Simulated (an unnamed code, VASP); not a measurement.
# One calculation of AlGa3N4, two programs

Contents of INCAR:

```
PREC = Accurate ; ENCUT = 520
EDIFF = 1E-6 ; ISMEAR = 0
SIGMA = 0.05 ; LREAL = False
LASPH = True ; NELM = 60
ALGO = Normal ; ISIF = 2
LWAVE = False ; LCHARG = False
NBANDS = 41
```

File KPOINTS:

```
Automatic mesh
0
Gamma
  6 6 6
```

Contents of POSCAR:

```
AlGa3N4
1.0
    4.5513432838      0.2114952603      0.2114952603
    0.2114952603      4.5513432838      0.2114952603
    0.2114952603      0.2114952603      4.5513432838
Al Ga N
1 3 4
Direct
    0.0000000000      0.0000000000      0.0000000000
    0.5000000000      0.5000000000      0.0000000000
    0.5000000000      0.0000000000      0.5000000000
    0.0000000000      0.5000000000      0.5000000000
    0.7548078379      0.7548078379      0.2451921621
    0.7548078379      0.2451921621      0.7548078379
    0.2451921621      0.7548078379      0.7548078379
    0.2451921621      0.2451921621      0.2451921621
```

Input for the unnamed code:

```yaml
crystal:
  lattice:
    - [4.5513432838, 0.2114952603, 0.2114952603]
    - [0.2114952603, 4.5513432838, 0.2114952603]
    - [0.2114952603, 0.2114952603, 4.5513432838]
  atoms:
    - { symbol: Al, position: [0.0, 0.0, 0.0] }
    - { symbol: Ga, position: [0.5, 0.5, 0.0] }
    - { symbol: Ga, position: [0.5, 0.0, 0.5] }
    - { symbol: Ga, position: [0.0, 0.5, 0.5] }
    - { symbol: "N", position: [0.7548078379, 0.7548078379, 0.2451921621] }
    - { symbol: "N", position: [0.7548078379, 0.2451921621, 0.7548078379] }
    - { symbol: "N", position: [0.2451921621, 0.7548078379, 0.7548078379] }
    - { symbol: "N", position: [0.2451921621, 0.2451921621, 0.2451921621] }
basis:
  ecutwfc: 520.0
kpoints:
  mp_grid: { grid: [6, 6, 6] }
hamiltonian:
  xc: lda
  pseudopotentials: { kind: paw, paw: { folder: soft_1 } }
scf:
  occupations: { method: gaussian, width: 0.05 }
output:
  forces: true
  stress: true
  eigenvalues: true
```

Alike in both runs: task single point; functional LDA; k mesh 6 × 6 × 6; occupations gaussian, width 0.05 eV; no spin polarisation.

|  | VASP | unnamed code |
| --- | --- | --- |
| version | VASP 6.6.1 | unnamed code |
| potentials or method | VASP PAW LDA potentials, release 64 (Al, Ga_d, N), cutoff 520 eV | scalar-relativistic, plane waves, PAW |
| valence electrons in the cell | 62 | 62 |

VASP gave:

| Property | Result |
| --- | --- |
| gap on the k mesh at the Fermi level (eV) | 1.30 |
| least direct gap on the mesh (eV) | 1.30 |
| pressure (GPa) | -8.4 |
| traceless stress, the component that is largest in VASP (GPa) | -13.74 |
| rms of the force components (eV/Å) | 0.146 |

**Question.** Estimate the unnamed code's values.

**Answer.** gap on the k mesh at the Fermi level (eV): 1.30; least direct gap on the mesh (eV): 1.30; pressure (GPa): -9.2; traceless stress, the component that is largest in VASP (GPa): -13.51; rms of the force components (eV/Å): 0.121.

LDA's correlation is that of Perdew and Zunger in VASP and of Perdew and Wang (1992) in the unnamed code. Atom by atom the forces differ by 0.028 eV/Å (rms over components).

How long it took:

- unnamed code: 7.5 s of wall time on 2 threads of an Arm Neoverse V2, started by `dft run input.yaml --threads 2 --pin off --max-ram 4096MiB --backend cpu --events-out ev --progress --plain --runs-dir out`.

Each time is that of a single run on a host shared with other jobs, which can slow it. A time includes anything else that the run computed. The unnamed code was a development build.
